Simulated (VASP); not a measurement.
A run of VASP 6.6.1 is set up as follows.

File INCAR:

```
PREC     = Accurate       # precision mode
ENCUT    = 520            # plane-wave cutoff, eV
EDIFF    = 1E-6           # SCF threshold, eV
ISMEAR   = -1             # smearing method
SIGMA    = 0.03           # smearing width, eV
LREAL    = False          # projectors in reciprocal space
LASPH    = True           # aspherical terms in the spheres
NELM     = 60             # most SCF steps
ALGO     = Normal         # electronic algorithm
ISIF     = 2              # what is computed and relaxed
LWAVE    = False          # write WAVECAR
LCHARG   = False          # write CHGCAR
GGA      = PS             # functional
NBANDS   = 35             # bands
```

The input KPOINTS:

```
regular mesh
0
Gamma
  4 4 2
```

File POSCAR:

```
BAsI6
1.0
    4.9242925374      0.0000000000      0.0000000000
    0.0000000000      4.9242925374      0.0000000000
    0.0000000000      0.0000000000      9.6655079623
B As I
1 1 6
Direct
    0.0000000000      0.0000000000      0.0000000000
    0.0000000000      0.0000000000      0.5000000000
    0.5000000000      0.5000000000      0.0000000000
    0.5000000000      0.5000000000      0.5000000000
    0.5000000000      0.0000000000      0.2752837932
    0.5000000000      0.0000000000      0.7247162068
    0.0000000000      0.5000000000      0.2752837932
    0.0000000000      0.5000000000      0.7247162068
```

Potentials or basis: VASP PAW PBE potentials, release 64 (B, As, I).

Run with:

```sh
$ cat potpaw_PBE.64/B/POTCAR potpaw_PBE.64/As/POTCAR potpaw_PBE.64/I/POTCAR > POTCAR
$ mpirun -np 1 vasp_std > vasp.out
```

(1) What does it give for the pressure?

(2) Estimate the band gap on the k mesh.

## Answers

(1) 0.0 GPa.

(2) zero (bands 25 and 26 overlap by 0.84 eV).

Caveat: the PAW data sets were made with another functional, which shifts forces and pressure a little; spin-orbit coupling is left out, which moves the levels of the heavy elements.

The PBEsol single point behind this (8 atoms in its input) took 3.6 min of wall time on one MPI rank of Intel Xeon 8259CL. The host was shared with other jobs.
